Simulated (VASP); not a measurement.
Set up this calculation in VASP 6.6.1, as the native input.

* Task: single point
* Functional: PBE
* Dispersion: D3(BJ)
* Potentials or basis: VASP PAW PBE potentials, release 64 (B, Cl)
* Cutoff: 520 eV
* k mesh: 1 × 1 × 1
* Occupations: gaussian, width 0.005 eV
* Spin: collinear spin
* Starting moments: [1.0, 0.0, 0.0] μB
* Dipole correction: no
* Further INCAR settings: ALGO = Normal; EDIFF = 1e-07; NBANDS = 20; ISYM = 0

The structure of BCl2 lies in POSCAR:

```
BCl2
1.0
   15.0000000000      0.0000000000      0.0000000000
    0.0000000000     15.5000000000      0.0000000000
    0.0000000000      0.0000000000     16.0000000000
B Cl
1 2
Direct
    0.4995232011      0.4994595530      0.4671059580
    0.6026543309      0.5013666715      0.5151255068
    0.3978224680      0.4991737756      0.5177685352
```

The input as run:

INCAR

```
SYSTEM = BCl2
PREC = Accurate
ENCUT = 520
EDIFF = 1E-7
ISMEAR = 0
SIGMA = 0.005
LREAL = .FALSE.
LASPH = .TRUE.
NELM = 150
ALGO = Normal
ISIF = 2
LWAVE = .FALSE.
LCHARG = .TRUE.
ISPIN = 2
MAGMOM = 1 0 0
LORBIT = 11
GGA = PE
IVDW = 12
LELF = .TRUE.
LVHAR = .TRUE.
ISYM = 0
NBANDS = 20
```

KPOINTS

```
Automatic mesh
0
G
  1 1 1
  0 0 0
```

Potentials or basis: VASP PAW PBE potentials, release 64 (B, Cl).

Command:

```sh
$ cat potpaw_PBE.64/B/POTCAR potpaw_PBE.64/Cl/POTCAR > POTCAR
$ mpirun -np 1 vasp_gam > vasp.out
```

It gave:

- Largest force: 0.075 eV/Å
- Gap between the frontier levels: 2.17 eV
- Net moment: 1.00 μB per cell
- Site moments: B +0.40; Cl +0.06 μB
- Valence electrons inside the program's atomic spheres: B 1.73; Cl 5.15
- Dispersion energy per atom: -0.022 eV

It took 20 min on 1 thread of AMD EPYC 7R43 64-Core Processor (Zen 3), on a shared host, peak memory 3.5 GiB.
